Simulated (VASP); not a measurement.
HgTe, 6 atoms in the cell. The typed cell holds 6 atoms: a = 4.642 Å, b = 4.598 Å, c = 10.348 Å, α = 90.32°, β = 90.02°, γ = 120.17°. 

| Property | Result |
| --- | --- |
| Program | VASP 6.6.1 |
| Task | single point |
| Functional | PBEsol |
| Potentials or basis | VASP PAW PBE potentials, release 64 (Hg, Te) |
| Cutoff | 520 eV |
| k mesh | 4 × 4 × 2 |
| Occupations | gaussian, width 0.02 eV |
| Spin | no spin polarisation |
| Dipole correction | no |
| Further INCAR settings | ALGO = Normal; EDIFF = 1e-06; NBANDS = 36 |

Potentials or basis: VASP PAW PBE potentials, release 64 (Hg, Te).

Run with:

```console
$ cat potpaw_PBE.64/Hg/POTCAR potpaw_PBE.64/Te/POTCAR > POTCAR
$ mpirun -np 1 vasp_std > vasp.out
```

Hardware: 1 thread of AMD EPYC 7571, with other jobs on the host.

Q: How long does it take, and how much memory?

A: Wall time 4.6 min on 1 thread of AMD EPYC 7571 (shared host), peak memory 0.33 GiB. Counts: scf iterations 13, k points 20.
